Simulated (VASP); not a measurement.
# AlRu in VASP: single point with PBE+D4

Aim: the single point of AlRu with PBE+D4.

Everything below comes from runs of VASP 6.6.1. Logs are shortened: lines on timing, memory, paths and dates and some standing lists are left out, and cuts for length are marked.

### 1 The cell of the first run

The cell holds a slab with vacuum, 6 atoms: a = 4.231 Å, b = 2.992 Å, c = 16.231 Å, α = 90.00°, β = 90.00°, γ = 90.00°.

### 2 Single point, PBE+D4

Contents of INCAR:

```
PREC     = Accurate       # precision mode
ENCUT    = 400            # plane-wave cutoff, eV
EDIFF    = 1E-6           # SCF threshold, eV
ISMEAR   = 1              # smearing method
SIGMA    = 0.02           # smearing width, eV
LREAL    = False          # projectors in reciprocal space
LASPH    = True           # aspherical terms in the spheres
NELM     = 120            # most SCF steps
ALGO     = Normal         # electronic algorithm
ISIF     = 2              # what is computed and relaxed
LWAVE    = False          # write WAVECAR
LCHARG   = False          # write CHGCAR
LDIPOL   = True         
IDIPOL   = 3            
DIPOL    = 0.5 0.5 0.500
GGA      = PE             # functional
IVDW     = 13             # dispersion correction
NBANDS   = 34             # bands
GGA_COMPAT= False        
NELMDL   = -8
```

Contents of KPOINTS:

```
Automatic mesh
0
Gamma
  4 6 1
```

Contents of POSCAR:

```
AlRu
1.0
    4.2307612932      0.0000000000      0.0000000000
    0.0000000000      2.9916000000      0.0000000000
    0.0000000000      0.0000000000     16.2307612932
Al Ru
3 3
Direct
    0.0000000000      0.0000000000      0.3696684272
    0.5000000000      0.0000000000      0.5000000000
    0.0000000000      0.0000000000      0.6303315728
    0.5000000000      0.5000000000      0.3696684272
    0.0000000000      0.5000000000      0.5000000000
    0.5000000000      0.5000000000      0.6303315728
```

Potentials or basis: VASP PAW PBE potentials, release 64 (Al, Ru_pv).

Run with:

```console
$ cat potpaw_PBE.64/Al/POTCAR potpaw_PBE.64/Ru_pv/POTCAR > POTCAR
$ mpirun -np 1 vasp_std > vasp.out
```

OUTCAR:

```text
PREC = Accurate
   ENCUT = 400
   EDIFF = 1E-6
   ISMEAR = 1
   LREAL = False
   LASPH = True
   NELM = 120
   ISIF = 2
   GGA = PE
   IVDW = 13
   NELMDL = -8

 ion  position               nearest neighbor table
   1  0.000  0.000  0.370-   4 2.59   4 2.59   4 2.59   4 2.59   5 2.59   5 2.59   2 2.99   2 2.99

   2  0.500  0.000  0.500-   5 2.59   5 2.59   5 2.59   5 2.59   4 2.59   6 2.59   6 2.59   4 2.59
                             1 2.99   3 2.99   1 2.99   3 2.99
   3  0.000  0.000  0.630-   6 2.59   6 2.59   6 2.59   6 2.59   5 2.59   5 2.59   2 2.99   2 2.99

   4  0.500  0.500  0.370-   1 2.59   1 2.59   1 2.59   1 2.59   2 2.59   2 2.59   5 2.99   5 2.99

   5  0.000  0.500  0.500-   2 2.59   2 2.59   2 2.59   2 2.59   1 2.59   3 2.59   3 2.59   1 2.59
                             6 2.99   4 2.99   6 2.99   4 2.99
   6  0.500  0.500  0.630-   3 2.59   3 2.59   3 2.59   3 2.59   2 2.59   2 2.59   5 2.99   5 2.99

  LATTYP: Found a simple orthorhombic cell.
 ALAT       =     2.9916000000
 B/A-ratio  =     1.4142135624
 C/A-ratio  =     5.4254450104

  Lattice vectors:

 A1 = (   0.0000000000,  -2.9916000000,   0.0000000000)
 A2 = (   4.2307612932,   0.0000000000,   0.0000000000)
 A3 = (   0.0000000000,   0.0000000000,  16.2307612932)

Analysis of symmetry for initial positions (statically):
=====================================================================
 Subroutine PRICEL returns:
 Original cell was already a primitive cell.

 Routine SETGRP: Setting up the symmetry group for a
 simple orthorhombic supercell.

 Subroutine GETGRP returns: Found  8 space group operations
 (whereof  8 operations were pure point group operations)
 out of a pool of  8 trial point group operations.

The static configuration has the point symmetry D_2h.

Analysis of symmetry for dynamics (positions and initial velocities):
=====================================================================
 Subroutine PRICEL returns:
 Original cell was already a primitive cell.

 Routine SETGRP: Setting up the symmetry group for a
 simple orthorhombic supercell.

 Subroutine GETGRP returns: Found  8 space group operations
 (whereof  8 operations were pure point group operations)
 out of a pool of  8 trial point group operations.

The dynamic configuration has the point symmetry D_2h.

 Subroutine INISYM returns: Found  8 space group operations
 (whereof  8 operations are pure point group operations),
 and found     1 'primitive' translations

----------------------------------------------------------------------------------------

                                     Primitive cell

  volume of cell :     205.4286

  direct lattice vectors                    reciprocal lattice vectors
     4.230761293  0.000000000  0.000000000     0.236364080  0.000000000  0.000000000
     0.000000000  2.991600000  0.000000000     0.000000000  0.334269287  0.000000000
     0.000000000  0.000000000 16.230761293     0.000000000  0.000000000  0.061611405

  length of vectors
     4.230761293  2.991600000 16.230761293     0.236364080  0.334269287  0.061611405

  position of ions in fractional coordinates (direct lattice)
     0.000000000  0.000000000  0.369668427
     0.500000000  0.000000000  0.500000000
     0.000000000  0.000000000  0.630331573
     0.500000000  0.500000000  0.369668427
     0.000000000  0.500000000  0.500000000
     0.500000000  0.500000000  0.630331573

  ion indices of the primitive-cell ions
   primitive index   ion index
                 1           1
                 2           2
                 3           3
                 4           4
                 5           5
                 6           6

----------------------------------------------------------------------------------------

 KPOINTS: Automatic mesh

Automatic generation of k-mesh.
 Grid dimensions read from file:
 generate k-points for:    4    6    1

 Generating k-lattice:

  Cartesian coordinates                     Fractional coordinates (reciprocal lattice)
     0.059091020  0.000000000  0.000000000     0.250000000  0.000000000  0.000000000
     0.000000000  0.055711548  0.000000000     0.000000000  0.166666667  0.000000000
     0.000000000  0.000000000  0.061611405     0.000000000  0.000000000  1.000000000

  Length of vectors
     0.059091020  0.055711548  0.061611405

  Shift w.r.t. Gamma in fractional coordinates (k-lattice)
     0.000000000  0.000000000  0.000000000

 Subroutine IBZKPT returns following result:
 ===========================================

 Found     12 irreducible k-points:

 Following reciprocal coordinates:
            Coordinates               Weight
  0.000000  0.000000  0.000000      1.000000
  0.250000  0.000000  0.000000      2.000000
  0.500000  0.000000  0.000000      1.000000
  0.000000  0.166667  0.000000      2.000000
  0.250000  0.166667  0.000000      4.000000
  0.500000  0.166667  0.000000      2.000000
  0.000000  0.333333  0.000000      2.000000
  0.250000  0.333333  0.000000      4.000000
  0.500000  0.333333  0.000000      2.000000
  0.000000  0.500000  0.000000      1.000000
  0.250000  0.500000  0.000000      2.000000
  0.500000  0.500000  0.000000      1.000000
   k-points           NKPTS =     12   k-points in BZ     NKDIM =     12   number of bands    NBANDS=     34
   number of dos      NEDOS =    301   number of ions     NIONS =      6
   total plane-waves  NPLWV =  60480
   dimension x,y,z NGX =    28 NGY =   20 NGZ =  108
   dimension x,y,z NGXF=    56 NGYF=   40 NGZF=  216
   ions per type =               3   3
   NGX,Y,Z   is equivalent  to a cutoff of  11.00, 11.11, 11.06 a.u.
   NGXF,Y,Z  is equivalent  to a cutoff of  22.00, 22.23, 22.12 a.u.
 SYSTEM =  unknown system
   PREC   = accura    normal or accurate (medium, high low for compatibility)
   ISTART =      0    job   : 0-new  1-cont  2-samecut
   ICHARG =      2    charge: 1-file 2-atom 10-const
   ISPIN  =      1    spin polarized calculation?
   LNONCOLLINEAR =      F non collinear calculations
   LSORBIT =      F    spin-orbit coupling
   LASPH  =      T    aspherical Exc in radial PAW
   ENCUT  =  400.0 eV  29.40 Ry    5.42 a.u.   6.90  4.88 26.47*2*pi/ulx,y,z
   NELM   =    120;   NELMIN=  2; NELMDL= -8     # of ELM steps
   EDIFF  = 0.1E-05   stopping-criterion for ELM
   LREAL  =      F    real-space projection
   EDIFFG = 0.1E-04   stopping-criterion for IOM
   NSW    =      0    number of steps for IOM
   IBRION =     -1    ionic relax: 0-MD 1-quasi-New 2-CG
   NFREE  =      0    steps in history (QN), initial steepest desc. (CG)
   ISIF   =      2    stress and relaxation
   ISYM   =      2    0-nonsym 1-usesym 2-fastsym
   POTIM  = 0.5000    time-step for ionic-motion
   TEBEG  =    0.0;   TEEND  =   0.0 temperature during run
   PSTRESS=    0.0 pullay stress
   NELECT =      51.0000    total number of electrons
   NUPDOWN=      -1.0000    fix difference up-down
   EMIN   =  10.00;   EMAX   =-10.00  energy-range for DOS
   EFERMI =   0.00;   METHOD = LEGACY
   ISMEAR =     1;   SIGMA  =   0.02  broadening in eV -4-tet -1-fermi 0-gaus
   EFERMI_NEDOS =   21; number of points for ismear=-14 and -15
   IALGO  =     38    algorithm
   IMIX   =      4    mixing-type and parameters
     AMIX     =   0.40;   BMIX     =  1.00
     AMIX_MAG =   1.60;   BMIX_MAG =  1.00
  volume/ion in A,a.u.               =      34.24       231.05
  Fermi-wavevector in a.u.,A,eV,Ry     =   1.028911  1.944360 14.403921  1.058658
  Thomas-Fermi vector in A             =   2.162932
   LORBIT       =      0    0 simple, 1 ext, 2 COOP (PROOUT), +10 PAW based schemes
   GGA     = PE    functional components
   LHFCALC =     F    Hartree Fock is set to
   AEXX    =    0.0000 exact exchange contribution
   IVDW    =    13    specifies the selected vdW correction
   LEPSILON=     F    determine dielectric tensor
   LRPA    =     F    only Hartree local field effects (RPA)
 non-spin polarized calculation
 Methfessel and Paxton  Order N= 1 SIGMA  =   0.02
  energy-cutoff  :      400.00
  volume of cell :      205.43
 maximum number of plane-waves:      3776
 NGX is ok and might be reduce to    28

 dipolmoment           0.000000      0.000000     -0.000000 electrons x Angstroem

 number of electron      50.9999951 magnetization

 dipolmoment           0.000000      0.000000      0.000000 electrons x Angstroem

 Free energy of the ion-electron system (eV)
  ---------------------------------------------------
  ext. energy  EPLUGINS =         0.00000000
  ---------------------------------------------------
  free energy    TOTEN  =       -39.32574493 eV

  energy without entropy =      -39.32517620  energy(sigma->0) =      -39.32555535

 E-fermi :   1.4325     XC(G=0):  -6.1390

 val. band max:        1.4302690601   @ k =   0.0000   0.0000   0.0000
 cond. band min:       1.4697815027   @ k =   0.0000   0.5000   0.0000
 fundamental gap:      0.0395124426
 Fermi energy:         1.4324533073

 k-point     1 :       0.0000    0.0000    0.0000
  band No.  band energies     occupation
      1     -40.4528      2.00000
      2     -40.4362      2.00000
      3     -40.3147      2.00000
      4     -40.2787      2.00000
      5     -40.2611      2.00000
      6     -40.2553      2.00000
[... 26 lines left out ...]
     33       6.4375      0.00000
     34       7.0418      0.00000

 k-point     2 :       0.2500    0.0000    0.0000
  band No.  band energies     occupation
      1     -40.4648      2.00000
      2     -40.4377      2.00000
      3     -40.3012      2.00000
      4     -40.2981      2.00000
      5     -40.2536      2.00000
      6     -40.2481      2.00000
[... 26 lines left out ...]
     33       6.7519      0.00000
     34       6.9254      0.00000
[... 331 lines left out ...]
     33       6.1303      0.00000
     34       6.7280      0.00000

 k-point    12 :       0.5000    0.5000    0.0000
  band No.  band energies     occupation
      1     -40.4518      2.00000
      2     -40.4513      2.00000
      3     -40.4160      2.00000
      4     -40.4085      2.00000
      5     -40.4082      2.00000
      6     -40.2932      2.00000
[... 26 lines left out ...]
     33       6.3120      0.00000
     34       6.7731      0.00000

------------------------ aborting loop because EDIFF is reached ----------------------------------------

 vacuum level on the upper side and lower side of the slab       (xc-potential included)        -0.288        -0.288

  DFT-D4 for vdW energy calculation

  Edisp (eV):   -1.96769

  FORCE on cell =-STRESS in cart. coord.  units (eV):
  Direction    XX          YY          ZZ          XY          YZ          ZX
  --------------------------------------------------------------------------------------
  -------------------------------------------------------------------------------------
  Total      -7.06898    -5.64648    -1.98724    -0.00000     0.00000     0.00000
  in kB     -55.13232   -44.03798   -15.49887    -0.00000     0.00000     0.00000
  external pressure =      -38.22 kB  Pullay stress =        0.00 kB

 VOLUME and BASIS-vectors are now :
 -----------------------------------------------------------------------------
  energy-cutoff  :      400.00
  volume of cell :      205.43
      direct lattice vectors                 reciprocal lattice vectors
     4.230761293  0.000000000  0.000000000     0.236364080  0.000000000  0.000000000
     0.000000000  2.991600000  0.000000000     0.000000000  0.334269287  0.000000000
     0.000000000  0.000000000 16.230761293     0.000000000  0.000000000  0.061611405

 POSITION                                       TOTAL-FORCE (eV/Angst)
 -----------------------------------------------------------------------------------
      0.00000      0.00000      6.00000         0.000000     -0.000000      0.262476
      2.11538      0.00000      8.11538         0.000000     -0.000000      0.000000
      0.00000      0.00000     10.23076         0.000000     -0.000000     -0.262476
      2.11538      1.49580      6.00000         0.000000      0.000000      0.138157
      0.00000      1.49580      8.11538         0.000000     -0.000000      0.000000
      2.11538      1.49580     10.23076         0.000000     -0.000000     -0.138157
 -----------------------------------------------------------------------------------
    total drift:                                0.000000      0.000000      0.000000

  FREE ENERGIE OF THE ION-ELECTRON SYSTEM (eV)
  ---------------------------------------------------
  free  energy   TOTEN  =       -41.2934353426 eV

  energy  without entropy=      -41.2928666114  energy(sigma->0) =      -41.29324577

 vacuum level on the upper side and lower side of the slab         5.865         5.865
```

Run time: 84 s. Hardware: 1 thread of Intel Xeon 8481C, shared host; peak memory 0.25 GiB.

What came out:

| Item | Value |
| --- | --- |
| Free energy | -41.2934 eV |
| Largest force | 0.262 eV/Å |
| Band gap on the k mesh | zero (an odd number of electrons rules out a gap without spin polarisation) |
| Dispersion energy per atom | -0.328 eV |

Forces in eV/Å, atoms in the order of the input:
```
Al   0.000  0.000  0.262
Al   0.000  0.000  0.000
Al   0.000  0.000 -0.262
Ru   0.000  0.000  0.138
Ru   0.000  0.000  0.000
Ru   0.000  0.000 -0.138
```

Caveat: the k points lie up to 0.37 Å⁻¹ apart, too coarse for converged energies and pressures of a metal.

The gap in the log of VASP goes by the Fermi energy; the results here count the filled bands.